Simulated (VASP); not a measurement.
# BaZrO3 (Pm-3m) in VASP: single point with PBE

Aim: the single point of BaZrO3 with PBE.

All numbers are computed with VASP 6.6.1; they aren't measurements. Logs are shortened: lines on timing, memory, paths and dates and some standing lists are left out, and cuts for length are marked.

## Step 1: The cell of the first run

It takes space group Pm-3m (No. 221, cubic). The conventional cell has a = 4.200 Å, b = 4.200 Å, c = 4.200 Å, α = 90.00°, β = 90.00°, γ = 90.00°. Ba (site symmetry m-3m) has 12 O at 2.97 Å and 8 Zr at 3.64 Å within 3.9 Å. Zr (site symmetry m-3m) has 6 O at 2.10 Å within 2.8 Å. O (site symmetry 4/mmm) has 2 Zr at 2.10 Å within 2.8 Å.

## Step 2: Single point, PBE

INCAR reads:

```
PREC     = Accurate       # precision mode
ENCUT    = 600            # plane-wave cutoff, eV
EDIFF    = 1E-6           # SCF threshold, eV
ISMEAR   = 0              # smearing method
SIGMA    = 0.02           # smearing width, eV
LREAL    = F              # projectors in reciprocal space
LASPH    = T              # aspherical terms in the spheres
NELM     = 120            # most SCF steps
ALGO     = Normal         # electronic algorithm
ISIF     = 2              # what is computed and relaxed
LWAVE    = F              # write WAVECAR
LCHARG   = F              # write CHGCAR
GGA      = PE             # functional
NBANDS   = 28             # bands
GGA_COMPAT= F
```

KPOINTS reads:

```
regular mesh
0
Gamma
  6 6 6
```

POSCAR reads:

```
BaZrO3
1.0
    4.2000000000      0.0000000000      0.0000000000
    0.0000000000      4.2000000000      0.0000000000
    0.0000000000      0.0000000000      4.2000000000
Ba Zr O
1 1 3
Direct
    0.0000000000      0.0000000000      0.0000000000
    0.5000000000      0.5000000000      0.5000000000
    0.5000000000      0.5000000000      0.0000000000
    0.0000000000      0.5000000000      0.5000000000
    0.5000000000      0.0000000000      0.5000000000
```

Potentials or basis: VASP PAW PBE potentials, release 64 (Ba_sv, Zr_sv, O).

The run is started by

```bash
> cat potpaw_PBE.64/Ba_sv/POTCAR potpaw_PBE.64/Zr_sv/POTCAR potpaw_PBE.64/O/POTCAR > POTCAR
> mpirun -np 1 vasp_std > vasp.out
```

OUTCAR:

```text
PREC = Accurate
   ENCUT = 600
   EDIFF = 1E-6
   ISMEAR = 0
   LREAL = F
   LASPH = T
   NELM = 120
   ISIF = 2
   GGA = PE

 ion  position               nearest neighbor table
   1  0.000  0.000  0.000-   3 2.97   4 2.97   5 2.97   4 2.97   5 2.97   3 2.97   4 2.97   4 2.97
                             3 2.97   5 2.97   5 2.97   3 2.97   2 3.64   2 3.64   2 3.64   2 3.64
   2  0.500  0.500  0.500-   3 2.10   4 2.10   5 2.10   3 2.10   5 2.10   4 2.10   1 3.64   1 3.64
                             1 3.64   1 3.64   1 3.64   1 3.64   1 3.64   1 3.64
   3  0.500  0.500  0.000-   2 2.10   2 2.10   1 2.97   1 2.97   1 2.97   1 2.97
   4  0.000  0.500  0.500-   2 2.10   2 2.10   1 2.97   1 2.97   1 2.97   1 2.97
   5  0.500  0.000  0.500-   2 2.10   2 2.10   1 2.97   1 2.97   1 2.97   1 2.97

  LATTYP: Found a simple cubic cell.
 ALAT       =     4.2000000000

  Lattice vectors:

 A1 = (   4.2000000000,   0.0000000000,   0.0000000000)
 A2 = (   0.0000000000,   4.2000000000,   0.0000000000)
 A3 = (   0.0000000000,   0.0000000000,   4.2000000000)

Analysis of symmetry for initial positions (statically):
=====================================================================
 Subroutine PRICEL returns:
 Original cell was already a primitive cell.

 Routine SETGRP: Setting up the symmetry group for a
 simple cubic supercell.

 Subroutine GETGRP returns: Found 48 space group operations
 (whereof 48 operations were pure point group operations)
 out of a pool of 48 trial point group operations.

The static configuration has the point symmetry O_h .

Analysis of symmetry for dynamics (positions and initial velocities):
=====================================================================
 Subroutine PRICEL returns:
 Original cell was already a primitive cell.

 Routine SETGRP: Setting up the symmetry group for a
 simple cubic supercell.

 Subroutine GETGRP returns: Found 48 space group operations
 (whereof 48 operations were pure point group operations)
 out of a pool of 48 trial point group operations.

The dynamic configuration has the point symmetry O_h .

 Subroutine INISYM returns: Found 48 space group operations
 (whereof 48 operations are pure point group operations),
 and found     1 'primitive' translations

----------------------------------------------------------------------------------------

                                     Primitive cell

  volume of cell :      74.0880

  direct lattice vectors                    reciprocal lattice vectors
     4.200000000  0.000000000  0.000000000     0.238095238  0.000000000  0.000000000
     0.000000000  4.200000000  0.000000000     0.000000000  0.238095238  0.000000000
     0.000000000  0.000000000  4.200000000     0.000000000  0.000000000  0.238095238

  length of vectors
     4.200000000  4.200000000  4.200000000     0.238095238  0.238095238  0.238095238

  position of ions in fractional coordinates (direct lattice)
     0.000000000  0.000000000  0.000000000
     0.500000000  0.500000000  0.500000000
     0.500000000  0.500000000  0.000000000
     0.000000000  0.500000000  0.500000000
     0.500000000  0.000000000  0.500000000

  ion indices of the primitive-cell ions
   primitive index   ion index
                 1           1
                 2           2
                 3           3
                 4           4
                 5           5

----------------------------------------------------------------------------------------

 KPOINTS: regular mesh

Automatic generation of k-mesh.
 Grid dimensions read from file:
 generate k-points for:    6    6    6

 Generating k-lattice:

  Cartesian coordinates                     Fractional coordinates (reciprocal lattice)
     0.039682540  0.000000000  0.000000000     0.166666667  0.000000000  0.000000000
     0.000000000  0.039682540  0.000000000     0.000000000  0.166666667  0.000000000
     0.000000000  0.000000000  0.039682540     0.000000000  0.000000000  0.166666667

  Length of vectors
     0.039682540  0.039682540  0.039682540

  Shift w.r.t. Gamma in fractional coordinates (k-lattice)
     0.000000000  0.000000000  0.000000000

 Subroutine IBZKPT returns following result:
 ===========================================

 Found     20 irreducible k-points:

 Following reciprocal coordinates:
            Coordinates               Weight
  0.000000  0.000000  0.000000      1.000000
  0.166667  0.000000  0.000000      6.000000
  0.333333  0.000000  0.000000      6.000000
  0.500000  0.000000  0.000000      3.000000
  0.166667  0.166667  0.000000     12.000000
  0.333333  0.166667  0.000000     24.000000
[... 12 lines left out ...]
  0.500000  0.500000  0.333333      6.000000
  0.500000  0.500000  0.500000      1.000000
   k-points           NKPTS =     20   k-points in BZ     NKDIM =     20   number of bands    NBANDS=     28
   number of dos      NEDOS =    301   number of ions     NIONS =      5
   total plane-waves  NPLWV =  46656
   dimension x,y,z NGX =    36 NGY =   36 NGZ =   36
   dimension x,y,z NGXF=    72 NGYF=   72 NGZF=   72
   ions per type =               1   1   3
   NGX,Y,Z   is equivalent  to a cutoff of  14.25, 14.25, 14.25 a.u.
   NGXF,Y,Z  is equivalent  to a cutoff of  28.50, 28.50, 28.50 a.u.
 SYSTEM =  unknown system
   PREC   = accura    normal or accurate (medium, high low for compatibility)
   ISTART =      0    job   : 0-new  1-cont  2-samecut
   ICHARG =      2    charge: 1-file 2-atom 10-const
   ISPIN  =      1    spin polarized calculation?
   LNONCOLLINEAR =      F non collinear calculations
   LSORBIT =      F    spin-orbit coupling
   LASPH  =      T    aspherical Exc in radial PAW
   ENCUT  =  600.0 eV  44.10 Ry    6.64 a.u.   8.39  8.39  8.39*2*pi/ulx,y,z
   NELM   =    120;   NELMIN=  2; NELMDL= -5     # of ELM steps
   EDIFF  = 0.1E-05   stopping-criterion for ELM
   LREAL  =      F    real-space projection
   EDIFFG = 0.1E-04   stopping-criterion for IOM
   NSW    =      0    number of steps for IOM
   IBRION =     -1    ionic relax: 0-MD 1-quasi-New 2-CG
   NFREE  =      0    steps in history (QN), initial steepest desc. (CG)
   ISIF   =      2    stress and relaxation
   ISYM   =      2    0-nonsym 1-usesym 2-fastsym
   POTIM  = 0.5000    time-step for ionic-motion
   TEBEG  =    0.0;   TEEND  =   0.0 temperature during run
   PSTRESS=    0.0 pullay stress
   NELECT =      40.0000    total number of electrons
   NUPDOWN=      -1.0000    fix difference up-down
   EMIN   =  10.00;   EMAX   =-10.00  energy-range for DOS
   EFERMI =   0.00;   METHOD = LEGACY
   ISMEAR =     0;   SIGMA  =   0.02  broadening in eV -4-tet -1-fermi 0-gaus
   EFERMI_NEDOS =   21; number of points for ismear=-14 and -15
   IALGO  =     38    algorithm
   IMIX   =      4    mixing-type and parameters
     AMIX     =   0.40;   BMIX     =  1.00
     AMIX_MAG =   1.60;   BMIX_MAG =  1.00
  volume/ion in A,a.u.               =      14.82        99.99
  Fermi-wavevector in a.u.,A,eV,Ry     =   1.333047  2.519094 24.177756  1.777015
  Thomas-Fermi vector in A             =   2.461935
   LORBIT       =      0    0 simple, 1 ext, 2 COOP (PROOUT), +10 PAW based schemes
   GGA     = PE    functional components
   LHFCALC =     F    Hartree Fock is set to
   AEXX    =    0.0000 exact exchange contribution
   IVDW    =     0    specifies the selected vdW correction
   LEPSILON=     F    determine dielectric tensor
   LRPA    =     F    only Hartree local field effects (RPA)
 non-spin polarized calculation
 Gauss-broadening in eV      SIGMA  =   0.02
  energy-cutoff  :      600.00
  volume of cell :       74.09
 maximum number of plane-waves:      2517
 NGX is ok and might be reduce to    36
   NGX = 17   NGY = 17   NGZ = 17

 number of electron      40.0000013 magnetization

 Free energy of the ion-electron system (eV)
  ---------------------------------------------------
  ext. energy  EPLUGINS =         0.00000000
  ---------------------------------------------------
  free energy    TOTEN  =       -41.70726614 eV

  energy without entropy =      -41.70726614  energy(sigma->0) =      -41.70726614

 E-fermi :   3.8685     XC(G=0): -10.7398

 val. band max:        3.7439305644   @ k =   0.5000   0.5000   0.5000
 cond. band min:       6.9203861984   @ k =   0.0000   0.0000   0.0000
 fundamental gap:      3.1764556340
 Fermi energy:         3.8684783906

 k-point     1 :       0.0000    0.0000    0.0000
  band No.  band energies     occupation
      1     -43.3141      2.00000
      2     -21.5900      2.00000
      3     -21.4671      2.00000
      4     -21.4671      2.00000
      5     -21.4671      2.00000
      6     -12.6169      2.00000
[... 20 lines left out ...]
     27      11.1259      0.00000
     28      11.1259      0.00000

 k-point     2 :       0.1667    0.0000    0.0000
  band No.  band energies     occupation
      1     -43.3133      2.00000
      2     -21.6693      2.00000
      3     -21.4654      2.00000
      4     -21.4654      2.00000
      5     -21.4349      2.00000
      6     -12.6218      2.00000
[... 20 lines left out ...]
     27      11.1268      0.00000
     28      11.8976      0.00000

 k-point     3 :       0.3333    0.0000    0.0000
  band No.  band energies     occupation
      1     -43.3117      2.00000
      2     -21.7983      2.00000
      3     -21.4620      2.00000
      4     -21.4620      2.00000
      5     -21.3954      2.00000
      6     -12.7228      2.00000
[... 20 lines left out ...]
     27      11.3170      0.00000
     28      11.5299      0.00000

 k-point     4 :       0.5000    0.0000    0.0000
  band No.  band energies     occupation
      1     -43.3108      2.00000
      2     -21.8572      2.00000
      3     -21.4603      2.00000
      4     -21.4603      2.00000
      5     -21.3789      2.00000
      6     -12.7807      2.00000
[... 20 lines left out ...]
     27      11.1063      0.00000
     28      12.2212      0.00000

 k-point     5 :       0.1667    0.1667    0.0000
  band No.  band energies     occupation
      1     -43.3125      2.00000
      2     -21.6868      2.00000
      3     -21.5282      2.00000
      4     -21.4637      2.00000
      5     -21.4024      2.00000
      6     -12.5718      2.00000
[... 20 lines left out ...]
     27      11.5628      0.00000
     28      11.8291      0.00000

 k-point     6 :       0.3333    0.1667    0.0000
  band No.  band energies     occupation
      1     -43.3109      2.00000
      2     -21.7742      2.00000
      3     -21.5380      2.00000
      4     -21.4604      2.00000
      5     -21.3960      2.00000
      6     -12.6116      2.00000
[... 339 lines left out ...]
      5     -21.4521      2.00000
      6     -11.8495      2.00000
[... 20 lines left out ...]
     27      12.0017      0.00000
     28      12.0017      0.00000

 k-point    18 :       0.5000    0.3333    0.3333
  band No.  band energies     occupation
      1     -43.3061      2.00000
      2     -21.7116      2.00000
      3     -21.6393      2.00000
      4     -21.6374      2.00000
      5     -21.4680      2.00000
      6     -11.7912      2.00000
[... 20 lines left out ...]
     27      11.9652      0.00000
     28      12.6467      0.00000

 k-point    19 :       0.5000    0.5000    0.3333
  band No.  band energies     occupation
      1     -43.3053      2.00000
      2     -21.6960      2.00000
      3     -21.6960      2.00000
      4     -21.6362      2.00000
      5     -21.4731      2.00000
      6     -11.6968      2.00000
[... 20 lines left out ...]
     27      12.2238      0.00000
     28      12.9681      0.00000

 k-point    20 :       0.5000    0.5000    0.5000
  band No.  band energies     occupation
      1     -43.3045      2.00000
      2     -21.6937      2.00000
      3     -21.6937      2.00000
      4     -21.6937      2.00000
      5     -21.4643      2.00000
      6     -11.4196      2.00000
[... 20 lines left out ...]
     27      12.8478      0.00000
     28      12.8478      0.00000

------------------------ aborting loop because EDIFF is reached ----------------------------------------

  FORCE on cell =-STRESS in cart. coord.  units (eV):
  Direction    XX          YY          ZZ          XY          YZ          ZX
  --------------------------------------------------------------------------------------
  -------------------------------------------------------------------------------------
  Total        1.7992074      1.7992074      1.7992074     -0.0000000      0.0000000     -0.0000000
  in kB       38.9084516     38.9084516     38.9084516     -0.0000000      0.0000000     -0.0000000
  external PRESSURE =      38.9084516 kB  Pullay stress =       0.0000000 kB

 VOLUME and BASIS-vectors are now :
 -----------------------------------------------------------------------------
  energy-cutoff  :      600.00
  volume of cell :       74.09
      direct lattice vectors                 reciprocal lattice vectors
     4.200000000  0.000000000  0.000000000     0.238095238  0.000000000  0.000000000
     0.000000000  4.200000000  0.000000000     0.000000000  0.238095238  0.000000000
     0.000000000  0.000000000  4.200000000     0.000000000  0.000000000  0.238095238

 POSITION                                       TOTAL-FORCE (eV/Angst)
 -----------------------------------------------------------------------------------
      0.00000      0.00000      0.00000         0.000000      0.000000      0.000000
      2.10000      2.10000      2.10000         0.000000      0.000000      0.000000
      2.10000      2.10000      0.00000         0.000000      0.000000      0.000000
      0.00000      2.10000      2.10000         0.000000      0.000000      0.000000
      2.10000      0.00000      2.10000         0.000000      0.000000      0.000000
 -----------------------------------------------------------------------------------
    total drift:                                0.000000      0.000000      0.000000

  FREE ENERGIE OF THE ION-ELECTRON SYSTEM (eV)
  ---------------------------------------------------
  free  energy   TOTEN  =       -41.7072661377 eV

  energy  without entropy=      -41.7072661377  energy(sigma->0) =      -41.70726614
```

Run time: 45 s. Hardware: 1 thread of Intel Xeon 8481C, shared host; peak memory 0.23 GiB.

What came out:

* Free energy: -41.7073 eV
* Pressure: 3.9 GPa
* Band gap on the k mesh: 3.18 eV (least direct gap 3.41 eV)

Caveat: the cell stands under pressure; spin-orbit coupling is left out, which moves the levels of the heavy elements. A k mesh can miss the band edges.
